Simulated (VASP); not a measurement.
# OCH4 in VASP: a series of runs

OCH4 is run at these levels: PBEsol, revPBE+D3(BJ), PBE, PBE+D3(BJ); tasks: single point.

Everything below comes from runs of VASP 6.6.1. Logs are shortened: lines on timing, memory, paths and dates and some standing lists are left out, and cuts for length are marked.

## 1. The cell of the first run

The cell holds a molecule in a box, 6 atoms: a = 12.772 Å, b = 13.272 Å, c = 13.772 Å, α = 90.00°, β = 90.00°, γ = 90.00°.

## 2. Single point, PBEsol

Input file INCAR:

```
SYSTEM = H4CO
PREC     = Accurate       ! precision mode
ENCUT    = 520            ! plane-wave cutoff, eV
EDIFF    = 1E-6           ! SCF threshold, eV
ISMEAR   = 0              ! smearing method
SIGMA    = 0.005          ! smearing width, eV
LREAL    = .False.        ! projectors in reciprocal space
LASPH    = .True.         ! aspherical terms in the spheres
NELM     = 120            ! most SCF steps
ALGO     = Normal         ! electronic algorithm
ISIF     = 2              ! what is computed and relaxed
LWAVE    = .False.        ! write WAVECAR
LCHARG   = .True.         ! write CHGCAR
GGA      = PS             ! functional
LELF     = .True.         ! ELF
LVHAR    = .True.       
NBANDS   = 16             ! bands
GGA_COMPAT= .False.      
NELMDL   = -8
```

Input file KPOINTS:

```
Automatic mesh
0
Gamma
  1 1 1
  0 0 0
```

Input file POSCAR:

```
H4CO
1.0
   12.7722774153      0.0000000000      0.0000000000
    0.0000000000     13.2722774153      0.0000000000
    0.0000000000      0.0000000000     13.7722774153
O C H
1 1 4
Direct
    0.5855749400      0.4961883600      0.4806106600
    0.4751599300      0.4999257200      0.4959720400
    0.6188594100      0.5357746000      0.5310367600
    0.4522440900      0.4670959500      0.5664217500
    0.4392003700      0.4550372600      0.4380507000
    0.4441355500      0.5773431000      0.4913742300
```

Potentials or basis: VASP PAW PBE potentials, release 64 (O, C, H).

Launch:

```bash
cat potpaw_PBE.64/O/POTCAR potpaw_PBE.64/C/POTCAR potpaw_PBE.64/H/POTCAR > POTCAR
mpirun -np 1 vasp_gam > vasp.out
```

OUTCAR:

```text
SYSTEM = H4CO
   PREC = Accurate
   ENCUT = 520
   EDIFF = 1E-6
   ISMEAR = 0
   LREAL = .False.
   LASPH = .True.
   NELM = 120
   ISIF = 2
   GGA = PS
   NELMDL = -8

 ion  position               nearest neighbor table
   1  0.586  0.496  0.481-   3 0.97   2 1.43
   2  0.475  0.500  0.496-   5 1.10   6 1.10   4 1.10   1 1.43
   3  0.619  0.536  0.531-   1 0.97
   4  0.452  0.467  0.566-   2 1.10
   5  0.439  0.455  0.438-   2 1.10
   6  0.444  0.577  0.491-   2 1.10

  LATTYP: Found a simple orthorhombic cell.
 ALAT       =    12.7722774153
 B/A-ratio  =     1.0391472862
 C/A-ratio  =     1.0782945725

  Lattice vectors:

 A1 = (  12.7722774153,   0.0000000000,   0.0000000000)
 A2 = (   0.0000000000,  13.2722774153,   0.0000000000)
 A3 = (   0.0000000000,   0.0000000000,  13.7722774153)

Analysis of symmetry for initial positions (statically):
=====================================================================
 Subroutine PRICEL returns:
 Original cell was already a primitive cell.

 Routine SETGRP: Setting up the symmetry group for a
 simple orthorhombic supercell.

 Subroutine GETGRP returns: Found  1 space group operations
 (whereof  1 operations were pure point group operations)
 out of a pool of  8 trial point group operations.

The static configuration has the point symmetry C_1 .

Analysis of symmetry for dynamics (positions and initial velocities):
=====================================================================
 Subroutine PRICEL returns:
 Original cell was already a primitive cell.

 Routine SETGRP: Setting up the symmetry group for a
 simple orthorhombic supercell.

 Subroutine GETGRP returns: Found  1 space group operations
 (whereof  1 operations were pure point group operations)
 out of a pool of  8 trial point group operations.

The dynamic configuration has the point symmetry C_1 .

 Subroutine INISYM returns: Found  1 space group operations
 (whereof  1 operations are pure point group operations),
 and found     1 'primitive' translations

----------------------------------------------------------------------------------------

                                     Primitive cell

  volume of cell :    2334.6380
[... 63 lines left out ...]
 SYSTEM =  H4CO
   PREC   = accura    normal or accurate (medium, high low for compatibility)
   ISTART =      0    job   : 0-new  1-cont  2-samecut
   ICHARG =      2    charge: 1-file 2-atom 10-const
   ISPIN  =      1    spin polarized calculation?
   LNONCOLLINEAR =      F non collinear calculations
   LSORBIT =      F    spin-orbit coupling
   LASPH  =      T    aspherical Exc in radial PAW
   ENCUT  =  520.0 eV  38.22 Ry    6.18 a.u.  23.75 24.68 25.61*2*pi/ulx,y,z
   NELM   =    120;   NELMIN=  2; NELMDL= -8     # of ELM steps
   EDIFF  = 0.1E-05   stopping-criterion for ELM
   LREAL  =      F    real-space projection
[... 7 lines left out ...]
   TEBEG  =    0.0;   TEEND  =   0.0 temperature during run
   PSTRESS=    0.0 pullay stress
   NELECT =      14.0000    total number of electrons
   NUPDOWN=      -1.0000    fix difference up-down
   EMIN   =  10.00;   EMAX   =-10.00  energy-range for DOS
   EFERMI =   0.00;   METHOD = LEGACY
   ISMEAR =     0;   SIGMA  =   0.01  broadening in eV -4-tet -1-fermi 0-gaus
   EFERMI_NEDOS =   21; number of points for ismear=-14 and -15
   IALGO  =     38    algorithm
   IMIX   =      4    mixing-type and parameters
     AMIX     =   0.40;   BMIX     =  1.00
     AMIX_MAG =   1.60;   BMIX_MAG =  1.00
  volume/ion in A,a.u.               =     389.11      2625.82
  Fermi-wavevector in a.u.,A,eV,Ry     =   0.297425  0.562052  1.203595  0.088462
  Thomas-Fermi vector in A             =   1.162901
   LORBIT       =      0    0 simple, 1 ext, 2 COOP (PROOUT), +10 PAW based schemes
   GGA     = PS    functional components
   LHFCALC =     F    Hartree Fock is set to
   AEXX    =    0.0000 exact exchange contribution
   IVDW    =     0    specifies the selected vdW correction
   LEPSILON=     F    determine dielectric tensor
   LRPA    =     F    only Hartree local field effects (RPA)
 non-spin polarized calculation
 Gauss-broadening in eV      SIGMA  =   0.01
  energy-cutoff  :      520.00
  volume of cell :     2334.64
 maximum number of plane-waves:     31459
 NGX is ok and might be reduce to    96

 number of electron      14.0000002 magnetization

 Free energy of the ion-electron system (eV)
  ---------------------------------------------------
  ext. energy  EPLUGINS =         0.00000000
  ---------------------------------------------------
  free energy    TOTEN  =       -30.46419502 eV

  energy without entropy =      -30.46419502  energy(sigma->0) =      -30.46419502

 E-fermi :  -6.1047     XC(G=0):  -0.3802

 val. band max:       -6.1604341889   @ k =   0.0000   0.0000   0.0000
 cond. band min:      -0.5695505573   @ k =   0.0000   0.0000   0.0000
 fundamental gap:      5.5908836316
 Fermi energy:        -6.1046559261

 k-point     1 :       0.0000    0.0000    0.0000
  band No.  band energies     occupation
      1     -25.2903      2.00000
      2     -16.6542      2.00000
      3     -12.3530      2.00000
      4     -10.4694      2.00000
      5     -10.1991      2.00000
      6      -7.8353      2.00000
[... 8 lines left out ...]
     15       1.1687      0.00000
     16       1.3226      0.00000

------------------------ aborting loop because EDIFF is reached ----------------------------------------

  FORCE on cell =-STRESS in cart. coord.  units (eV):
  Direction    XX          YY          ZZ          XY          YZ          ZX
  --------------------------------------------------------------------------------------
  -------------------------------------------------------------------------------------
  Total       -0.1645019      0.1257273      0.1453013      0.0674107      0.0584089      0.1198830
  in kB       -0.1128917      0.0862821      0.0997150      0.0462615      0.0400839      0.0822713
  external PRESSURE =       0.0243685 kB  Pullay stress =       0.0000000 kB

 VOLUME and BASIS-vectors are now :
 -----------------------------------------------------------------------------
  energy-cutoff  :      520.00
  volume of cell :     2334.64
      direct lattice vectors                 reciprocal lattice vectors
    12.772277415  0.000000000  0.000000000     0.078294572  0.000000000  0.000000000
     0.000000000 13.272277415  0.000000000     0.000000000  0.075345019  0.000000000
     0.000000000  0.000000000 13.772277415     0.000000000  0.000000000  0.072609632

 POSITION                                       TOTAL-FORCE (eV/Angst)
 -----------------------------------------------------------------------------------
      7.47913      6.58555      6.61910        -0.236192     -0.078695     -0.087920
      6.06887      6.63515      6.83066         0.245294     -0.010343     -0.039033
      7.90424      7.11095      7.31359         0.115219      0.096246      0.124555
      5.77619      6.19943      7.80092        -0.031688     -0.050802      0.096329
      5.60959      6.03938      6.03296        -0.049720     -0.061540     -0.080708
      5.67262      7.66266      6.76734        -0.042913      0.105135     -0.013224
 -----------------------------------------------------------------------------------
    total drift:                                0.000225      0.001080      0.000674

  FREE ENERGIE OF THE ION-ELECTRON SYSTEM (eV)
  ---------------------------------------------------
  free  energy   TOTEN  =       -30.4641950160 eV

  energy  without entropy=      -30.4641950160  energy(sigma->0) =      -30.46419502
```

stdout:

```text
POSCAR found type information on POSCAR O C H
 POSCAR found :  3 types and       6 ions
 scaLAPACK will be used
 -----------------------------------------------------------------------------
|                                                                             |
|                                                                             |
|     You enforced a specific xc type in the INCAR file but a different       |
|     I HOPE YOU KNOW WHAT YOU ARE DOING!                                     |
|                                                                             |
 -----------------------------------------------------------------------------

 LDA part: xc-table for (Slater+PW92), standard interpolation
 POSCAR, INCAR and KPOINTS ok, starting setup
 FFT: planning ... GRIDC
 FFT: planning ... GRID_SOFT
 FFT: planning ... GRID
 WAVECAR not read
 entering main loop
```

Run time: 4 min. Hardware: 1 thread of Intel Xeon 8481C, shared host; peak memory 1.7 GiB.

What came out:

```yaml
Free_energy: -30.4642 eV
Largest_force: 0.264 eV/Å
Gap_between_the_frontier_levels: 5.59 eV
```

Forces on the atoms (eV/Å):
```
O   -0.236 -0.079 -0.088
C    0.245 -0.010 -0.039
H    0.115  0.096  0.125
H   -0.032 -0.051  0.096
H   -0.050 -0.062 -0.081
H   -0.043  0.105 -0.013
```

Caveat: the PAW data sets were made with another functional, which shifts forces and pressure a little.

## 3. Single point, revPBE+D3(BJ)

Input file INCAR:

```
ALGO = Normal
EDIFF = 1E-6
ENCUT = 520
GGA = RE
GGA_COMPAT = F
ISIF = 2
ISMEAR = 0
IVDW = 12
LASPH = T
LCHARG = F
LREAL = F
LWAVE = F
NBANDS = 16
NELM = 120
NELMDL = -8
PREC = Accurate
SIGMA = 0.005
```

Input file KPOINTS:

```
k-points
0
Gamma
  1 1 1
```

POSCAR is that of step 2.

Potentials or basis: VASP PAW PBE potentials, release 64 (O, C, H).

Launch:

```bash
cat potpaw_PBE.64/O/POTCAR potpaw_PBE.64/C/POTCAR potpaw_PBE.64/H/POTCAR > POTCAR
mpirun -np 1 vasp_gam > vasp.out
```

Wall time 6.3 min (1 thread of Intel Xeon (Emerald Rapids), shared host); peak memory 1.6 GiB.

It converged, with:

| Property | Result |
| --- | --- |
| Free energy | -30.1409 eV |
| Largest force | 0.301 eV/Å |
| Gap between the frontier levels | 5.49 eV |
| Dispersion energy per atom | -0.024 eV |

Forces on the atoms (eV/Å):
```
O    0.272 -0.060 -0.112
C   -0.282 -0.003  0.024
H    0.074  0.057  0.074
H   -0.020 -0.019  0.046
H   -0.019 -0.024 -0.030
H   -0.025  0.049 -0.001
```

Levels at points of the mesh, in eV from the valence-band top:
```tsv
k point	band 4	band 5	band 6	band 7	band 8	band 9	band 10	band 11
(0.00, 0.00, 0.00)	-4.31	-4.02	-1.71	0.00	5.49	6.10	6.53	6.60
```

Caveat: the PAW data sets were made with another functional, which shifts forces and pressure a little.

## 4. Single point, PBE

Input file INCAR:

```
SYSTEM = H4CO
PREC     = Accurate       ! precision mode
ENCUT    = 520            ! plane-wave cutoff, eV
EDIFF    = 1E-6           ! SCF threshold, eV
ISMEAR   = 0              ! smearing method
SIGMA    = 0.005          ! smearing width, eV
LREAL    = .False.        ! projectors in reciprocal space
LASPH    = .True.         ! aspherical terms in the spheres
NELM     = 120            ! most SCF steps
ALGO     = Normal         ! electronic algorithm
ISIF     = 2              ! what is computed and relaxed
LWAVE    = .False.        ! write WAVECAR
LCHARG   = .False.        ! write CHGCAR
GGA      = PE             ! functional
NBANDS   = 16             ! bands
GGA_COMPAT= .False.      
NELMDL   = -8
```

Input file KPOINTS:

```
Automatic mesh
0
Gamma
  1 1 1
  0 0 0
```

POSCAR is that of step 3.

Launch:

```bash
cat potpaw_PBE.64/O/POTCAR potpaw_PBE.64/C/POTCAR potpaw_PBE.64/H/POTCAR > POTCAR
mpirun -np 1 vasp_gam > vasp.out
```

Run time: 4.9 min. Hardware: 1 thread of Intel Xeon 8481C, shared host; peak memory 1.6 GiB.

It converged, with:

```
Free energy                     : -30.2254 eV
Largest force                   : 0.136 eV/Å
Gap between the frontier levels : 5.57 eV
```

Forces on the atoms (eV/Å):
```
O    0.079 -0.043 -0.070
C   -0.136 -0.009  0.001
H    0.084  0.052  0.066
H   -0.009 -0.010  0.016
H   -0.007 -0.008 -0.009
H   -0.011  0.018 -0.003
```

Levels at points of the mesh, in eV from the valence-band top:
| k point | band 4 | band 5 | band 6 | band 7 | band 8 | band 9 | band 10 | band 11 |
| --- | --- | --- | --- | --- | --- | --- | --- | --- |
| (0.00, 0.00, 0.00) | -4.31 | -4.03 | -1.70 | 0.00 | 5.57 | 6.19 | 6.59 | 6.71 |

## 5. Single point, PBE+D3(BJ)

Input file INCAR:

```
PREC = Accurate
ENCUT = 520
EDIFF = 1E-6
ISMEAR = 0
SIGMA = 0.005
LREAL = False
LASPH = True
NELM = 120
ALGO = Normal
ISIF = 2
LWAVE = False
LCHARG = True
GGA = PE
IVDW = 12
LELF = True
LVHAR = True
NBANDS = 16
GGA_COMPAT = False
NELMDL = -8
```

Input file KPOINTS:

```
Automatic mesh
0
Gamma
  1 1 1
```

Input file POSCAR:

```
H4CO
1.0
   12.7722774153      0.0000000000      0.0000000000
    0.0000000000     13.2722774153      0.0000000000
    0.0000000000      0.0000000000     13.7722774153
O C H
1 1 4
Direct
    0.5855749421      0.4961883634      0.4806106615
    0.4751599255      0.4999257150      0.4959720366
    0.6188594118      0.5357746018      0.5310367550
    0.4522440914      0.4670959457      0.5664217462
    0.4392003746      0.4550372564      0.4380506983
    0.4441355546      0.5773430977      0.4913742324
```

Launch:

```bash
cat potpaw_PBE.64/O/POTCAR potpaw_PBE.64/C/POTCAR potpaw_PBE.64/H/POTCAR > POTCAR
mpirun -np 1 vasp_gam > vasp.out
```

It took 3.6 min on 1 thread of Intel Xeon 8481C, shared host; peak memory 1.6 GiB.

Results (log left out):

```
Free energy                     : -30.2771 eV
Largest force                   : 0.136 eV/Å
Gap between the frontier levels : 5.57 eV
Dispersion energy per atom      : -0.009 eV
```

Forces on the atoms (eV/Å):
```
O    0.077 -0.043 -0.069
C   -0.136 -0.009  0.001
H    0.081  0.051  0.065
H   -0.008 -0.009  0.015
H   -0.006 -0.008 -0.009
H   -0.010  0.017 -0.003
```

Levels at points of the mesh, in eV from the valence-band top:
```csv
k point,band 5,band 6,band 7,band 8,band 9,band 10
"(0.00, 0.00, 0.00)",-4.03,-1.70,0.00,5.57,6.19,6.59
```

## 6. The runs side by side

| level | gap on the mesh (eV) | largest force (eV/Å) |
| --- | --- | --- |
| PBEsol | 5.59 | 0.26 |
| revPBE+D3(BJ) | 5.49 | 0.30 |
| PBE | 5.57 | 0.14 |
| PBE+D3(BJ) | 5.57 | 0.14 |

Alike in all rows: task single point; potentials or basis VASP PAW PBE potentials, release 64 (O, C, H); no spin polarisation; cell as given; k mesh 1 × 1 × 1; cutoff (eV) 520; smearing gaussian 0.005 eV.

On the cell as given the gap runs from 5.49 eV (revPBE+D3(BJ)) to 5.59 eV (PBEsol).

Caveats: the PAW data sets were made with another functional, which shifts forces and pressure a little (at least some runs).

Total energies depend on the potentials used, so only differences within one code and one set of settings carry meaning.
